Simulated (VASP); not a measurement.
# TcSb2 (Fm-3m) in VASP: notebook

Runs on TcSb2. Level: PBEsol. Tasks: single point.

Everything below comes from runs of VASP 6.6.1. Logs are shortened: lines on timing, memory, paths and dates and some standing lists are left out, and cuts for length are marked.

### Step 1. The cell of the first run

Symmetry: Fm-3m, No. 225, cubic system. The conventional cell has a = 6.348 Å, b = 6.348 Å, c = 6.348 Å, α = 90.00°, β = 90.00°, γ = 90.00°. Tc (site symmetry m-3m) has 8 Sb at 2.75 Å within 3.6 Å. Sb (site symmetry -43m) has 4 Tc at 2.75 Å and 6 Sb at 3.17 Å within 3.6 Å.

### Step 2. Single point, PBEsol

INCAR reads:

```
SYSTEM = TcSb2
PREC     = Accurate       ! precision mode
ENCUT    = 500            ! plane-wave cutoff, eV
EDIFF    = 1E-6           ! SCF threshold, eV
ISMEAR   = -1             ! smearing method
SIGMA    = 0.1            ! smearing width, eV
LREAL    = .FALSE.        ! projectors in reciprocal space
LASPH    = .TRUE.         ! aspherical terms in the spheres
NELM     = 120            ! most SCF steps
ALGO     = Normal         ! electronic algorithm
ISIF     = 2              ! what is computed and relaxed
LWAVE    = .FALSE.        ! write WAVECAR
LCHARG   = .FALSE.        ! write CHGCAR
GGA      = PS             ! functional
NBANDS   = 18             ! bands
GGA_COMPAT= .FALSE.
```

KPOINTS reads:

```
regular mesh
0
G
  6 6 6
  0 0 0
```

POSCAR reads:

```
TcSb2
1.0
    0.0000000000      3.1737979400      3.1737979400
    3.1737979400      0.0000000000      3.1737979400
    3.1737979400      3.1737979400      0.0000000000
Tc Sb
1 2
Direct
    0.0000000000      0.0000000000      0.0000000000
    0.2500000000      0.2500000000      0.2500000000
    0.7500000000      0.7500000000      0.7500000000
```

Potentials or basis: VASP PAW PBE potentials, release 64 (Tc_pv, Sb).

Command:

```console
$ cat potpaw_PBE.64/Tc_pv/POTCAR potpaw_PBE.64/Sb/POTCAR > POTCAR
$ mpirun -np 1 vasp_std > vasp.out
```

OUTCAR:

```text
SYSTEM = TcSb2
   PREC = Accurate
   ENCUT = 500
   EDIFF = 1E-6
   ISMEAR = -1
   LREAL = .FALSE.
   LASPH = .TRUE.
   NELM = 120
   ISIF = 2
   GGA = PS

 ion  position               nearest neighbor table
   1  0.000  0.000  0.000-   3 2.75   3 2.75   3 2.75   2 2.75   3 2.75   2 2.75   2 2.75   2 2.75

   2  0.250  0.250  0.250-   1 2.75   1 2.75   1 2.75   1 2.75   3 3.17   3 3.17   3 3.17   3 3.17
                             3 3.17   3 3.17
   3  0.750  0.750  0.750-   1 2.75   1 2.75   1 2.75   1 2.75   2 3.17   2 3.17   2 3.17   2 3.17
                             2 3.17   2 3.17

  LATTYP: Found a face centered cubic cell.
 ALAT       =     6.3475958800

  Lattice vectors:

 A1 = (   0.0000000000,   3.1737979400,   3.1737979400)
 A2 = (   3.1737979400,   0.0000000000,   3.1737979400)
 A3 = (   3.1737979400,   3.1737979400,   0.0000000000)

Analysis of symmetry for initial positions (statically):
=====================================================================
 Subroutine PRICEL returns:
 Original cell was already a primitive cell.

 Routine SETGRP: Setting up the symmetry group for a
 face centered cubic supercell.

 Subroutine GETGRP returns: Found 48 space group operations
 (whereof 48 operations were pure point group operations)
 out of a pool of 48 trial point group operations.

The static configuration has the point symmetry O_h .

Analysis of symmetry for dynamics (positions and initial velocities):
=====================================================================
 Subroutine PRICEL returns:
 Original cell was already a primitive cell.

 Routine SETGRP: Setting up the symmetry group for a
 face centered cubic supercell.

 Subroutine GETGRP returns: Found 48 space group operations
 (whereof 48 operations were pure point group operations)
 out of a pool of 48 trial point group operations.

The dynamic configuration has the point symmetry O_h .

 Subroutine INISYM returns: Found 48 space group operations
 (whereof 48 operations are pure point group operations),
 and found     1 'primitive' translations

----------------------------------------------------------------------------------------

                                     Primitive cell

  volume of cell :      63.9393

  direct lattice vectors                    reciprocal lattice vectors
     0.000000000  3.173797940  3.173797940    -0.157539960  0.157539960  0.157539960
     3.173797940  0.000000000  3.173797940     0.157539960 -0.157539960  0.157539960
     3.173797940  3.173797940  0.000000000     0.157539960  0.157539960 -0.157539960

  length of vectors
     4.488428091  4.488428091  4.488428091     0.272867215  0.272867215  0.272867215

  position of ions in fractional coordinates (direct lattice)
     0.000000000  0.000000000  0.000000000
     0.250000000  0.250000000  0.250000000
     0.750000000  0.750000000  0.750000000

  ion indices of the primitive-cell ions
   primitive index   ion index
                 1           1
                 2           2
                 3           3

----------------------------------------------------------------------------------------

 KPOINTS: regular mesh

Automatic generation of k-mesh.
 Grid dimensions read from file:
 generate k-points for:    6    6    6

 Generating k-lattice:

  Cartesian coordinates                     Fractional coordinates (reciprocal lattice)
    -0.026256660  0.026256660  0.026256660     0.166666667  0.000000000  0.000000000
     0.026256660 -0.026256660  0.026256660     0.000000000  0.166666667  0.000000000
     0.026256660  0.026256660 -0.026256660     0.000000000  0.000000000  0.166666667

  Length of vectors
     0.045477869  0.045477869  0.045477869

  Shift w.r.t. Gamma in fractional coordinates (k-lattice)
     0.000000000  0.000000000  0.000000000

 Subroutine IBZKPT returns following result:
 ===========================================

 Found     16 irreducible k-points:

 Following reciprocal coordinates:
            Coordinates               Weight
  0.000000  0.000000  0.000000      1.000000
  0.166667  0.000000  0.000000      8.000000
  0.333333  0.000000  0.000000      8.000000
  0.500000  0.000000  0.000000      4.000000
  0.166667  0.166667  0.000000      6.000000
  0.333333  0.166667  0.000000     24.000000
[... 8 lines left out ...]
 -0.333333  0.333333  0.166667     24.000000
 -0.333333  0.500000  0.166667     12.000000
   k-points           NKPTS =     16   k-points in BZ     NKDIM =     16   number of bands    NBANDS=     18
   number of dos      NEDOS =    301   number of ions     NIONS =      3
   total plane-waves  NPLWV =  46656
   dimension x,y,z NGX =    36 NGY =   36 NGZ =   36
   dimension x,y,z NGXF=    72 NGYF=   72 NGZF=   72
   ions per type =               1   2
   NGX,Y,Z   is equivalent  to a cutoff of  13.33, 13.33, 13.33 a.u.
   NGXF,Y,Z  is equivalent  to a cutoff of  26.67, 26.67, 26.67 a.u.
 SYSTEM =  TcSb2
   PREC   = accura    normal or accurate (medium, high low for compatibility)
   ISTART =      0    job   : 0-new  1-cont  2-samecut
   ICHARG =      2    charge: 1-file 2-atom 10-const
   ISPIN  =      1    spin polarized calculation?
   LNONCOLLINEAR =      F non collinear calculations
   LSORBIT =      F    spin-orbit coupling
   LASPH  =      T    aspherical Exc in radial PAW
   ENCUT  =  500.0 eV  36.75 Ry    6.06 a.u.   8.18  8.18  8.18*2*pi/ulx,y,z
   NELM   =    120;   NELMIN=  2; NELMDL= -5     # of ELM steps
   EDIFF  = 0.1E-05   stopping-criterion for ELM
   LREAL  =      F    real-space projection
   EDIFFG = 0.1E-04   stopping-criterion for IOM
   NSW    =      0    number of steps for IOM
   IBRION =     -1    ionic relax: 0-MD 1-quasi-New 2-CG
   NFREE  =      0    steps in history (QN), initial steepest desc. (CG)
   ISIF   =      2    stress and relaxation
   ISYM   =      2    0-nonsym 1-usesym 2-fastsym
   POTIM  = 0.5000    time-step for ionic-motion
   TEBEG  =    0.0;   TEEND  =   0.0 temperature during run
   PSTRESS=    0.0 pullay stress
   NELECT =      23.0000    total number of electrons
   NUPDOWN=      -1.0000    fix difference up-down
   EMIN   =  10.00;   EMAX   =-10.00  energy-range for DOS
   EFERMI =   0.00;   METHOD = LEGACY
   ISMEAR =    -1;   SIGMA  =   0.10  broadening in eV -4-tet -1-fermi 0-gaus
   EFERMI_NEDOS =   21; number of points for ismear=-14 and -15
   IALGO  =     38    algorithm
   IMIX   =      4    mixing-type and parameters
     AMIX     =   0.40;   BMIX     =  1.00
     AMIX_MAG =   1.60;   BMIX_MAG =  1.00
  volume/ion in A,a.u.               =      21.31       143.83
  Fermi-wavevector in a.u.,A,eV,Ry     =   1.164291  2.200191 18.443695  1.355573
  Thomas-Fermi vector in A             =   2.300831
   LORBIT       =      0    0 simple, 1 ext, 2 COOP (PROOUT), +10 PAW based schemes
   GGA     = PS    functional components
   LHFCALC =     F    Hartree Fock is set to
   AEXX    =    0.0000 exact exchange contribution
   IVDW    =     0    specifies the selected vdW correction
   LEPSILON=     F    determine dielectric tensor
   LRPA    =     F    only Hartree local field effects (RPA)
 non-spin polarized calculation
  energy-cutoff  :      500.00
  volume of cell :       63.94
 maximum number of plane-waves:      1640
 NGX is ok and might be reduce to    36

 number of electron      23.0000000 magnetization

 Free energy of the ion-electron system (eV)
  ---------------------------------------------------
  ext. energy  EPLUGINS =         0.00000000
  ---------------------------------------------------
  free energy    TOTEN  =       -19.96773459 eV

  energy without entropy =      -19.89506967  energy(sigma->0) =      -19.93140213

 E-fermi :   9.8065     XC(G=0): -11.2486

 val. band max:        9.7421506905   @ k =  -0.3333   0.3333   0.1667
 cond. band min:      10.0071392393   @ k =   0.5000   0.3333   0.1667
 fundamental gap:      0.2649885487
 Fermi energy:         9.8064774063

 k-point     1 :       0.0000    0.0000    0.0000
  band No.  band energies     occupation
      1     -28.2434      2.00000
      2     -28.2434      2.00000
      3     -28.2434      2.00000
      4      -2.9856      2.00000
      5       4.3304      2.00000
      6       5.2205      2.00000
[... 10 lines left out ...]
     17      13.7589      0.00000
     18      13.7589      0.00000

 k-point     2 :       0.1667    0.0000    0.0000
  band No.  band energies     occupation
      1     -28.2466      2.00000
      2     -28.2439      2.00000
      3     -28.2439      2.00000
      4      -2.6738      2.00000
      5       2.7590      2.00000
      6       5.4087      2.00000
[... 10 lines left out ...]
     17      15.0544      0.00000
     18      15.0545      0.00000

 k-point     3 :       0.3333    0.0000    0.0000
  band No.  band energies     occupation
      1     -28.2533      2.00000
      2     -28.2450      2.00000
      3     -28.2450      2.00000
      4      -1.7962      2.00000
      5       1.0898      2.00000
      6       5.8230      2.00000
[... 10 lines left out ...]
     17      16.2607      0.00000
     18      16.7379      0.00000

 k-point     4 :       0.5000    0.0000    0.0000
  band No.  band energies     occupation
      1     -28.2565      2.00000
      2     -28.2455      2.00000
      3     -28.2455      2.00000
      4      -0.7424      2.00000
      5      -0.1802      2.00000
      6       6.0329      2.00000
[... 207 lines left out ...]
      4      -1.0870      2.00000
      5       0.8593      2.00000
      6       4.9010      2.00000
[... 10 lines left out ...]
     17      15.2923      0.00000
     18      17.5436      0.00000

 k-point    15 :      -0.3333    0.3333    0.1667
  band No.  band energies     occupation
      1     -28.2539      2.00000
      2     -28.2508      2.00000
      3     -28.2472      2.00000
      4      -0.1367      2.00000
      5       0.0508      2.00000
      6       4.6231      2.00000
[... 10 lines left out ...]
     17      15.8344      0.00000
     18      16.0681      0.00000

 k-point    16 :      -0.3333    0.5000    0.1667
  band No.  band energies     occupation
      1     -28.2547      2.00000
      2     -28.2504      2.00000
      3     -28.2483      2.00000
      4      -0.1671      2.00000
      5       0.5157      2.00000
      6       3.6506      2.00000
[... 10 lines left out ...]
     17      16.9221      0.00000
     18      16.9850      0.00000

------------------------ aborting loop because EDIFF is reached ----------------------------------------

  FORCE on cell =-STRESS in cart. coord.  units (eV):
  Direction    XX          YY          ZZ          XY          YZ          ZX
  --------------------------------------------------------------------------------------
  -------------------------------------------------------------------------------------
  Total        0.9958883      0.9958883      0.9958883      0.0000000     -0.0000000      0.0000000
  in kB       24.9547596     24.9547596     24.9547596      0.0000000     -0.0000000      0.0000000
  external PRESSURE =      24.9547596 kB  Pullay stress =       0.0000000 kB

 VOLUME and BASIS-vectors are now :
 -----------------------------------------------------------------------------
  energy-cutoff  :      500.00
  volume of cell :       63.94
      direct lattice vectors                 reciprocal lattice vectors
     0.000000000  3.173797940  3.173797940    -0.157539960  0.157539960  0.157539960
     3.173797940  0.000000000  3.173797940     0.157539960 -0.157539960  0.157539960
     3.173797940  3.173797940  0.000000000     0.157539960  0.157539960 -0.157539960

 POSITION                                       TOTAL-FORCE (eV/Angst)
 -----------------------------------------------------------------------------------
      0.00000      0.00000      0.00000        -0.000000     -0.000000      0.000000
      1.58690      1.58690      1.58690        -0.000000      0.000000      0.000000
      4.76070      4.76070      4.76070         0.000000     -0.000000     -0.000000
 -----------------------------------------------------------------------------------
    total drift:                               -0.000000      0.000000      0.000000

  FREE ENERGIE OF THE ION-ELECTRON SYSTEM (eV)
  ---------------------------------------------------
  free  energy   TOTEN  =       -19.9677345865 eV

  energy  without entropy=      -19.8950696722  energy(sigma->0) =      -19.93140213
```

It took 42 s on 1 thread of Intel Xeon 8481C, shared host; peak memory 0.2 GiB.

What came out:

| Property | Result |
| --- | --- |
| Free energy | -19.9677 eV |
| Pressure | 2.5 GPa |
| Band gap on the k mesh | zero (an odd number of electrons rules out a gap without spin polarisation) |

Caveat: the PAW data sets were made with another functional, which shifts forces and pressure a little; spin-orbit coupling is left out, which moves the levels of the heavy elements; an odd number of electrons without spin polarisation forces a metal; a magnetic or distorted state may lie lower.

### Step 3. Single point, PBEsol

This run uses another cell than the first one, of 21.75 Å³/atom.

INCAR reads:

```
PREC = Accurate
ENCUT = 500
EDIFF = 1E-6
ISMEAR = -1
SIGMA = 0.1
LREAL = F
LASPH = T
NELM = 120
ALGO = Normal
ISIF = 2
LWAVE = F
LCHARG = T
GGA = PS
LELF = T
LVHAR = T
NBANDS = 18
GGA_COMPAT = F
```

KPOINTS reads:

```
Automatic mesh
0
Gamma
  6 6 6
```

POSCAR reads:

```
TcSb2
1.0
    0.0000000000      3.1952431712      3.1952431712
    3.1952431712      0.0000000000      3.1952431712
    3.1952431712      3.1952431712      0.0000000000
Tc Sb
1 2
Direct
    0.0000000000      0.0000000000      0.0000000000
    0.2500000000      0.2500000000      0.2500000000
    0.7500000000      0.7500000000      0.7500000000
```

Potentials or basis: VASP PAW PBE potentials, release 64 (Tc_pv, Sb).

Command:

```console
$ cat potpaw_PBE.64/Tc_pv/POTCAR potpaw_PBE.64/Sb/POTCAR > POTCAR
$ mpirun -np 1 vasp_std > vasp.out
```

Wall time 38 s (1 thread of Intel Xeon 8481C, shared host); peak memory 0.2 GiB.

Results (log left out):

```yaml
Free_energy: -19.9777 eV
Pressure: -0.2 GPa
Band_gap_on_the_k_mesh: zero (an odd number of electrons rules out a gap without spin polarisation)
```

Levels at points of the mesh, in eV from the Fermi level:
```tsv
k point	band 10	band 11	band 12	band 13	band 14	band 15
(0.00, 0.00, 0.00)	-1.04	2.20	2.20	2.20	3.73	3.73
(0.50, 0.00, 0.00)	-1.27	-0.84	-0.84	-0.58	2.25	3.82
(0.50, 0.50, 0.00)	-1.58	-1.02	-0.63	1.62	3.87	5.57
```

Caveat: the PAW data sets were made with another functional, which shifts forces and pressure a little; spin-orbit coupling is left out, which moves the levels of the heavy elements; an odd number of electrons without spin polarisation forces a metal; a magnetic or distorted state may lie lower.

The gap in the log of VASP goes by the Fermi energy; the results here count the filled bands.